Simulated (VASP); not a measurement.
Here is a VASP 6.6.1 calculation.

Contents of INCAR:

```
SYSTEM = C
PREC     = Accurate       ! precision mode
ENCUT    = 520            ! plane-wave cutoff, eV
EDIFF    = 1E-7           ! SCF threshold, eV
ISMEAR   = 0              ! smearing method
SIGMA    = 0.1            ! smearing width, eV
LREAL    = .FALSE.        ! projectors in reciprocal space
LASPH    = .TRUE.         ! aspherical terms in the spheres
NELM     = 60             ! most SCF steps
ALGO     = Normal         ! electronic algorithm
ISIF     = 2              ! what is computed and relaxed
LWAVE    = .FALSE.        ! write WAVECAR
LCHARG   = .FALSE.        ! write CHGCAR
LDIPOL   = .TRUE.       
IDIPOL   = 3            
DIPOL    = 0.5 0.5 0.500
GGA      = PE             ! functional
IVDW     = 12             ! dispersion correction
NBANDS   = 11             ! bands
```

The input KPOINTS:

```
regular mesh
0
G
  21 21 1
  0 0 0
```

POSCAR

```
C
1.0
    2.5889510959      0.0000000000      0.0000000000
   -1.2944755479      2.1353308745      0.0000000000
    0.0000000000      0.0000000000     26.0024025614
C
2
Direct
    0.6674383870      0.3348767741      0.5000000000
    0.3325616130      0.6651232259      0.5000000000
```

Potentials or basis: VASP PAW PBE potentials, release 64 (C).

Run with:

```console
$ cat potpaw_PBE.64/C/POTCAR > POTCAR
$ mpirun -np 1 vasp_std > vasp.out
```

Task: Predict the largest force.

Result: 0.004 eV/Å.

Task: Predict the dispersion energy per atom.

Result: -0.086 eV.

Forces on the atoms (eV/Å):
```
C    0.000  0.004  0.000
C    0.000 -0.004  0.000
```

Caveat: the cell differs from its parent crystal (strain along x +0.050, then relaxed in part).

Run time: the PBE+D3(BJ) single point behind this (2 atoms in its input) took 2 min of wall time on one MPI rank of Intel Xeon 6975P-C (Granite Rapids). The host was shared with other jobs.
